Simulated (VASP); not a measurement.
# Ru (Pm-3m) in VASP: a series of runs

Runs on Ru. Level: PBE. Tasks: single point.

Program: VASP 6.6.1. These are calculated values, not measurements. Logs are shortened: lines on timing, memory, paths and dates and some standing lists are left out, and cuts for length are marked.

### Step 1. The cell of the first run

Symmetry: Pm-3m, No. 221, cubic system. The conventional cell has a = 2.469 Å, b = 2.469 Å, c = 2.469 Å, α = 90.00°, β = 90.00°, γ = 90.00°. Within 3.3 Å of Ru (site symmetry m-3m) lie 6 Ru at 2.47 Å.

### Step 2. Single point, PBE (volume scaled by 0.95)

Input file INCAR:

```
SYSTEM = Ru
PREC     = Accurate       ! precision mode
ENCUT    = 520            ! plane-wave cutoff, eV
EDIFF    = 1E-7           ! SCF threshold, eV
ISMEAR   = -1             ! smearing method
SIGMA    = 0.08           ! smearing width, eV
LREAL    = .FALSE.        ! projectors in reciprocal space
LASPH    = .TRUE.         ! aspherical terms in the spheres
NELM     = 60             ! most SCF steps
ALGO     = Normal         ! electronic algorithm
ISIF     = 2              ! what is computed and relaxed
LWAVE    = .FALSE.        ! write WAVECAR
LCHARG   = .FALSE.        ! write CHGCAR
GGA      = PE             ! functional
NBANDS   = 13             ! bands
```

Input file KPOINTS:

```
Automatic mesh
0
G
  13 13 13
  0 0 0
```

Input file POSCAR:

```
Ru
1.0
    2.4689673597      0.0000000000      0.0000000000
    0.0000000000      2.4689673597      0.0000000000
    0.0000000000      0.0000000000      2.4689673597
Ru
1
Direct
    0.0000000000      0.0000000000      0.0000000000
```

Potentials or basis: VASP PAW PBE potentials, release 64 (Ru_pv).

Launch:

```bash
cat potpaw_PBE.64/Ru_pv/POTCAR > POTCAR
mpirun -np 1 vasp_std > vasp.out
```

OUTCAR:

```text
SYSTEM = Ru
   PREC = Accurate
   ENCUT = 520
   EDIFF = 1E-7
   ISMEAR = -1
   LREAL = .FALSE.
   LASPH = .TRUE.
   NELM = 60
   ISIF = 2
   GGA = PE

 ion  position               nearest neighbor table
   1  0.000  0.000  0.000-

  LATTYP: Found a simple cubic cell.
 ALAT       =     2.4689673597

  Lattice vectors:

 A1 = (   2.4689673597,   0.0000000000,   0.0000000000)
 A2 = (   0.0000000000,   2.4689673597,   0.0000000000)
 A3 = (   0.0000000000,   0.0000000000,   2.4689673597)

Analysis of symmetry for initial positions (statically):
=====================================================================
 Subroutine PRICEL returns:
 Original cell was already a primitive cell.

 Routine SETGRP: Setting up the symmetry group for a
 simple cubic supercell.

 Subroutine GETGRP returns: Found 48 space group operations
 (whereof 48 operations were pure point group operations)
 out of a pool of 48 trial point group operations.

The static configuration has the point symmetry O_h .

Analysis of symmetry for dynamics (positions and initial velocities):
=====================================================================
 Subroutine PRICEL returns:
 Original cell was already a primitive cell.

 Routine SETGRP: Setting up the symmetry group for a
 simple cubic supercell.

 Subroutine GETGRP returns: Found 48 space group operations
 (whereof 48 operations were pure point group operations)
 out of a pool of 48 trial point group operations.

The dynamic configuration has the point symmetry O_h .

 Subroutine INISYM returns: Found 48 space group operations
 (whereof 48 operations are pure point group operations),
 and found     1 'primitive' translations

----------------------------------------------------------------------------------------

                                     Primitive cell

  volume of cell :      15.0503

  direct lattice vectors                    reciprocal lattice vectors
     2.468967360  0.000000000  0.000000000     0.405027631  0.000000000  0.000000000
     0.000000000  2.468967360  0.000000000     0.000000000  0.405027631  0.000000000
     0.000000000  0.000000000  2.468967360     0.000000000  0.000000000  0.405027631

  length of vectors
     2.468967360  2.468967360  2.468967360     0.405027631  0.405027631  0.405027631

  position of ions in fractional coordinates (direct lattice)
     0.000000000  0.000000000  0.000000000

  ion indices of the primitive-cell ions
   primitive index   ion index
                 1           1

----------------------------------------------------------------------------------------

 KPOINTS: Automatic mesh

Automatic generation of k-mesh.
 Grid dimensions read from file:
 generate k-points for:   13   13   13

 Generating k-lattice:

  Cartesian coordinates                     Fractional coordinates (reciprocal lattice)
     0.031155972  0.000000000  0.000000000     0.076923077  0.000000000  0.000000000
     0.000000000  0.031155972  0.000000000     0.000000000  0.076923077  0.000000000
     0.000000000  0.000000000  0.031155972     0.000000000  0.000000000  0.076923077

  Length of vectors
     0.031155972  0.031155972  0.031155972

  Shift w.r.t. Gamma in fractional coordinates (k-lattice)
     0.000000000  0.000000000  0.000000000

 Subroutine IBZKPT returns following result:
 ===========================================

 Found     84 irreducible k-points:

 Following reciprocal coordinates:
            Coordinates               Weight
  0.000000  0.000000  0.000000      1.000000
  0.076923  0.000000  0.000000      6.000000
  0.153846  0.000000  0.000000      6.000000
  0.230769  0.000000  0.000000      6.000000
  0.307692  0.000000  0.000000      6.000000
  0.384615  0.000000  0.000000      6.000000
[... 16 lines left out ...]
  0.307692  0.307692  0.000000     12.000000
  0.384615  0.307692  0.000000     24.000000
 [... further k-points ...]
   k-points           NKPTS =     84   k-points in BZ     NKDIM =     84   number of bands    NBANDS=     13
   number of dos      NEDOS =    301   number of ions     NIONS =      1
   total plane-waves  NPLWV =   5832
   dimension x,y,z NGX =    18 NGY =   18 NGZ =   18
   dimension x,y,z NGXF=    36 NGYF=   36 NGZF=   36
   ions per type =               1
   NGX,Y,Z   is equivalent  to a cutoff of  12.12, 12.12, 12.12 a.u.
   NGXF,Y,Z  is equivalent  to a cutoff of  24.24, 24.24, 24.24 a.u.
 SYSTEM =  Ru
   PREC   = accura    normal or accurate (medium, high low for compatibility)
   ISTART =      0    job   : 0-new  1-cont  2-samecut
   ICHARG =      2    charge: 1-file 2-atom 10-const
   ISPIN  =      1    spin polarized calculation?
   LNONCOLLINEAR =      F non collinear calculations
   LSORBIT =      F    spin-orbit coupling
   LASPH  =      T    aspherical Exc in radial PAW
   ENCUT  =  520.0 eV  38.22 Ry    6.18 a.u.   4.59  4.59  4.59*2*pi/ulx,y,z
   NELM   =     60;   NELMIN=  2; NELMDL= -5     # of ELM steps
   EDIFF  = 0.1E-06   stopping-criterion for ELM
   LREAL  =      F    real-space projection
   EDIFFG = 0.1E-05   stopping-criterion for IOM
   NSW    =      0    number of steps for IOM
   IBRION =     -1    ionic relax: 0-MD 1-quasi-New 2-CG
   NFREE  =      0    steps in history (QN), initial steepest desc. (CG)
   ISIF   =      2    stress and relaxation
   ISYM   =      2    0-nonsym 1-usesym 2-fastsym
   POTIM  = 0.5000    time-step for ionic-motion
   TEBEG  =    0.0;   TEEND  =   0.0 temperature during run
   PSTRESS=    0.0 pullay stress
   NELECT =      14.0000    total number of electrons
   NUPDOWN=      -1.0000    fix difference up-down
   EMIN   =  10.00;   EMAX   =-10.00  energy-range for DOS
   EFERMI =   0.00;   METHOD = LEGACY
   ISMEAR =    -1;   SIGMA  =   0.08  broadening in eV -4-tet -1-fermi 0-gaus
   EFERMI_NEDOS =   21; number of points for ismear=-14 and -15
   IALGO  =     38    algorithm
   IMIX   =      4    mixing-type and parameters
     AMIX     =   0.40;   BMIX     =  1.00
     AMIX_MAG =   1.60;   BMIX_MAG =  1.00
  volume/ion in A,a.u.               =      15.05       101.56
  Fermi-wavevector in a.u.,A,eV,Ry     =   1.598093  3.019959 34.747954  2.553903
  Thomas-Fermi vector in A             =   2.695597
   LORBIT       =      0    0 simple, 1 ext, 2 COOP (PROOUT), +10 PAW based schemes
   GGA     = PE    functional components
   LHFCALC =     F    Hartree Fock is set to
   AEXX    =    0.0000 exact exchange contribution
   IVDW    =     0    specifies the selected vdW correction
   LEPSILON=     F    determine dielectric tensor
   LRPA    =     F    only Hartree local field effects (RPA)
 non-spin polarized calculation
  energy-cutoff  :      520.00
  volume of cell :       15.05
 maximum number of plane-waves:       437
   NGX =  9   NGY =  9   NGZ =  9

 number of electron      14.0000000 magnetization

 Free energy of the ion-electron system (eV)
  ---------------------------------------------------
  ext. energy  EPLUGINS =         0.00000000
  ---------------------------------------------------
  free energy    TOTEN  =        -8.08281952 eV

  energy without entropy =       -8.05624691  energy(sigma->0) =       -8.06953321

 E-fermi :  11.3303     XC(G=0): -13.3231

 val. band max:       11.3248763706   @ k =   0.3846   0.0769   0.0000
 cond. band min:      11.3630237513   @ k =   0.3846   0.2308   0.1538
 fundamental gap:      0.0381473807
 Fermi energy:        11.3303149200

 k-point     1 :       0.0000    0.0000    0.0000
  band No.  band energies     occupation
      1     -31.1008      2.00000
      2     -31.1008      2.00000
      3     -31.1008      2.00000
      4       3.9059      2.00000
      5       5.6308      2.00000
      6       5.6308      2.00000
      7      13.0781      0.00000
      8      13.0781      0.00000
      9      13.0781      0.00000
     10      22.2112      0.00000
     11      28.3632      0.00000
     12      28.3632      0.00000
     13      28.3632      0.00000

 k-point     2 :       0.0769    0.0000    0.0000
  band No.  band energies     occupation
      1     -31.1750      2.00000
      2     -31.0946      2.00000
      3     -31.0946      2.00000
      4       4.0931      2.00000
      5       5.6733      2.00000
      6       5.8314      2.00000
      7      12.8738      0.00000
      8      12.8738      0.00000
      9      13.0937      0.00000
     10      22.2112      0.00000
     11      27.2794      0.00000
     12      28.7165      0.00000
     13      28.7165      0.00000

 k-point     3 :       0.1538    0.0000    0.0000
  band No.  band energies     occupation
      1     -31.3777      2.00000
      2     -31.0771      2.00000
      3     -31.0771      2.00000
      4       4.5686      2.00000
      5       5.7928      2.00000
      6       6.4674      2.00000
      7      12.3447      0.00001
      8      12.3447      0.00001
      9      13.1371      0.00000
     10      22.2110      0.00000
     11      25.1433      0.00000
     12      29.6762      0.00000
     13      29.6762      0.00000
[... 305 lines left out ...]
 k-point    23 :       0.3077    0.3077    0.0000
  band No.  band energies     occupation
      1     -31.8577      2.00000
      2     -31.8311      2.00000
      3     -30.9542      2.00000
      4       6.4240      2.00000
      5       6.9394      2.00000
      6      10.2035      2.00000
      7      11.2623      1.40127
      8      11.4724      0.28956
      9      12.0970      0.00014
     10      22.0099      0.00000
     11      22.2107      0.00000
     12      25.5657      0.00000
     13      30.6392      0.00000

 k-point    24 :       0.3846    0.3077    0.0000
  band No.  band energies     occupation
      1     -32.0712      2.00000
      2     -31.8145      2.00000
      3     -30.9331      2.00000
      4       6.1070      2.00000
      5       7.0441      2.00000
      6      10.8918      1.99171
      7      10.8949      1.99139
      8      11.4770      0.27556
      9      13.6191      0.00000
     10      20.5543      0.00000
     11      22.2110      0.00000
     12      26.1700      0.00000
     13      29.9327      0.00000

 [... further k-points ...]

------------------------ aborting loop because EDIFF is reached ----------------------------------------

  FORCE on cell =-STRESS in cart. coord.  units (eV):
  Direction    XX          YY          ZZ          XY          YZ          ZX
  --------------------------------------------------------------------------------------
  -------------------------------------------------------------------------------------
  Total        1.2142938      1.2142938      1.2142938      0.0000000      0.0000000     -0.0000000
  in kB      129.2671896    129.2671896    129.2671896      0.0000000      0.0000000     -0.0000000
  external PRESSURE =     129.2671896 kB  Pullay stress =       0.0000000 kB

 VOLUME and BASIS-vectors are now :
 -----------------------------------------------------------------------------
  energy-cutoff  :      520.00
  volume of cell :       15.05
      direct lattice vectors                 reciprocal lattice vectors
     2.468967360  0.000000000  0.000000000     0.405027631  0.000000000  0.000000000
     0.000000000  2.468967360  0.000000000     0.000000000  0.405027631  0.000000000
     0.000000000  0.000000000  2.468967360     0.000000000  0.000000000  0.405027631

 POSITION                                       TOTAL-FORCE (eV/Angst)
 -----------------------------------------------------------------------------------
      0.00000      0.00000      0.00000         0.000000      0.000000      0.000000
 -----------------------------------------------------------------------------------
    total drift:                               -0.000000      0.000000      0.000000

  FREE ENERGIE OF THE ION-ELECTRON SYSTEM (eV)
  ---------------------------------------------------
  free  energy   TOTEN  =        -8.0828195187 eV

  energy  without entropy=       -8.0562469059  energy(sigma->0) =       -8.06953321
```

It took 6 s on 1 thread of Intel Xeon 6975P-C (Granite Rapids), shared host; peak memory 0.13 GiB.

What came out:

```yaml
Free_energy: -8.0828 eV
Pressure: 12.9 GPa
Band_gap_on_the_k_mesh: zero (band 7 reaches 15.03 eV, above the bottom of band 8 at 10.30 eV)
```

Levels at points of the mesh, in eV from the Fermi level:
```
           k point  band 4  band 5  band 6  band 7  band 8  band 9  band 10  band 11
(0.00, 0.00, 0.00)   -7.42   -5.70   -5.70    1.75    1.75    1.75    10.88    17.03
```

Caveat: the cell differs from its parent crystal (volume scaled by 0.95).

### Step 3. Single point, PBE

This run uses another cell than the first one, of 15.84 Å³/atom, 1.053 times its volume.

Input file INCAR:

```
ALGO = Normal ; EDIFF = 1E-7
ENCUT = 520 ; GGA = PE
ISIF = 2 ; ISMEAR = -1
LASPH = True ; LCHARG = False
LREAL = False ; LWAVE = False
NBANDS = 13 ; NELM = 80
PREC = Accurate ; SIGMA = 0.08
```

Input file KPOINTS:

```
k-points
0
Gamma
  13 13 13
```

Input file POSCAR:

```
Ru
1.0
    2.5115441295      0.0000000000      0.0000000000
    0.0000000000      2.5115441295      0.0000000000
    0.0000000000      0.0000000000      2.5115441295
Ru
1
Direct
    0.0000000000      0.0000000000      0.0000000000
```

Potentials or basis: VASP PAW PBE potentials, release 64 (Ru_pv).

Launch:

```bash
cat potpaw_PBE.64/Ru_pv/POTCAR > POTCAR
mpirun -np 1 vasp_std > vasp.out
```

OUTCAR:

```text
EDIFF = 1E-7
   ENCUT = 520
   GGA = PE
   ISIF = 2
   ISMEAR = -1
   LASPH = True
   LREAL = False
   NELM = 80
   PREC = Accurate

 ion  position               nearest neighbor table
   1  0.000  0.000  0.000-

  LATTYP: Found a simple cubic cell.
 ALAT       =     2.5115441295

  Lattice vectors:

 A1 = (   2.5115441295,   0.0000000000,   0.0000000000)
 A2 = (   0.0000000000,   2.5115441295,   0.0000000000)
 A3 = (   0.0000000000,   0.0000000000,   2.5115441295)

Analysis of symmetry for initial positions (statically):
=====================================================================
 Subroutine PRICEL returns:
 Original cell was already a primitive cell.

 Routine SETGRP: Setting up the symmetry group for a
 simple cubic supercell.

 Subroutine GETGRP returns: Found 48 space group operations
 (whereof 48 operations were pure point group operations)
 out of a pool of 48 trial point group operations.

The static configuration has the point symmetry O_h .

Analysis of symmetry for dynamics (positions and initial velocities):
=====================================================================
 Subroutine PRICEL returns:
 Original cell was already a primitive cell.

 Routine SETGRP: Setting up the symmetry group for a
 simple cubic supercell.

 Subroutine GETGRP returns: Found 48 space group operations
 (whereof 48 operations were pure point group operations)
 out of a pool of 48 trial point group operations.

The dynamic configuration has the point symmetry O_h .

 Subroutine INISYM returns: Found 48 space group operations
 (whereof 48 operations are pure point group operations),
 and found     1 'primitive' translations

----------------------------------------------------------------------------------------

                                     Primitive cell

  volume of cell :      15.8425

  direct lattice vectors                    reciprocal lattice vectors
[... 111 lines left out ...]
   LHFCALC =     F    Hartree Fock is set to
   AEXX    =    0.0000 exact exchange contribution
   IVDW    =     0    specifies the selected vdW correction
   LEPSILON=     F    determine dielectric tensor
   LRPA    =     F    only Hartree local field effects (RPA)
 non-spin polarized calculation
  energy-cutoff  :      520.00
  volume of cell :       15.84
 maximum number of plane-waves:       449
 NGX is ok and might be reduce to    20
   NGX =  9   NGY =  9   NGZ =  9

 number of electron      13.9999997 magnetization

 Free energy of the ion-electron system (eV)
  ---------------------------------------------------
  ext. energy  EPLUGINS =         0.00000000
  ---------------------------------------------------
  free energy    TOTEN  =        -8.11388559 eV

  energy without entropy =       -8.08469903  energy(sigma->0) =       -8.09929231

 E-fermi :  10.4814     XC(G=0): -13.0195

 val. band max:       10.4628401013   @ k =   0.3077   0.0769   0.0769
 cond. band min:      10.4874687798   @ k =   0.3846   0.0769   0.0000
 fundamental gap:      0.0246286785
 Fermi energy:        10.4814255277

 k-point     1 :       0.0000    0.0000    0.0000
  band No.  band energies     occupation
      1     -31.9210      2.00000
      2     -31.9210      2.00000
      3     -31.9210      2.00000
      4       3.3644      2.00000
      5       5.1707      2.00000
      6       5.1707      2.00000
      7      12.0904      0.00000
      8      12.0904      0.00000
      9      12.0904      0.00000
     10      21.4203      0.00000
     11      27.1231      0.00000
     12      27.1231      0.00000
     13      27.1231      0.00000
[... 354 lines left out ...]
  band No.  band energies     occupation
      1     -32.7508      2.00000
      2     -32.5313      2.00000
      3     -31.7793      2.00000
      4       5.6401      2.00000
      5       6.4572      2.00000
      6      10.0478      1.99119
      7      10.0854      1.98593
      8      10.6213      0.29662
      9      12.6533      0.00000
     10      19.3524      0.00000
     11      21.4199      0.00000
     12      24.8127      0.00000
     13      28.6302      0.00000

 [... further k-points ...]

------------------------ aborting loop because EDIFF is reached ----------------------------------------

  FORCE on cell =-STRESS in cart. coord.  units (eV):
  Direction    XX          YY          ZZ          XY          YZ          ZX
  --------------------------------------------------------------------------------------
  -------------------------------------------------------------------------------------
  Total        0.0065811      0.0065811      0.0065811      0.0000000     -0.0000000      0.0000000
  in kB        0.6655605      0.6655605      0.6655605      0.0000000     -0.0000000      0.0000000
  external PRESSURE =       0.6655605 kB  Pullay stress =       0.0000000 kB

 VOLUME and BASIS-vectors are now :
 -----------------------------------------------------------------------------
  energy-cutoff  :      520.00
  volume of cell :       15.84
      direct lattice vectors                 reciprocal lattice vectors
     2.511544129  0.000000000  0.000000000     0.398161429  0.000000000  0.000000000
     0.000000000  2.511544129  0.000000000     0.000000000  0.398161429  0.000000000
     0.000000000  0.000000000  2.511544129     0.000000000  0.000000000  0.398161429

 POSITION                                       TOTAL-FORCE (eV/Angst)
 -----------------------------------------------------------------------------------
      0.00000      0.00000      0.00000         0.000000      0.000000      0.000000
 -----------------------------------------------------------------------------------
    total drift:                                0.000000      0.000000      0.000000

  FREE ENERGIE OF THE ION-ELECTRON SYSTEM (eV)
  ---------------------------------------------------
  free  energy   TOTEN  =        -8.1138855935 eV

  energy  without entropy=       -8.0846990302  energy(sigma->0) =       -8.09929231
```

stdout:

```text
POSCAR found type information on POSCAR Ru
 POSCAR found :  1 types and       1 ions
 scaLAPACK will be used
 LDA part: xc-table for (Slater+PW92), standard interpolation
 POSCAR, INCAR and KPOINTS ok, starting setup
 FFT: planning ... GRIDC
 FFT: planning ... GRID_SOFT
 FFT: planning ... GRID
 WAVECAR not read
 entering main loop
```

Run time: 6.9 s. Hardware: 1 thread of Intel Xeon 6975P-C (Granite Rapids), shared host; peak memory 0.13 GiB.

Results:

* Free energy: -8.1139 eV
* Pressure: 0.1 GPa
* Band gap on the k mesh: zero (band 7 reaches 13.89 eV, above the bottom of band 8 at 9.55 eV)

(Part 1 of 2 ends here.)
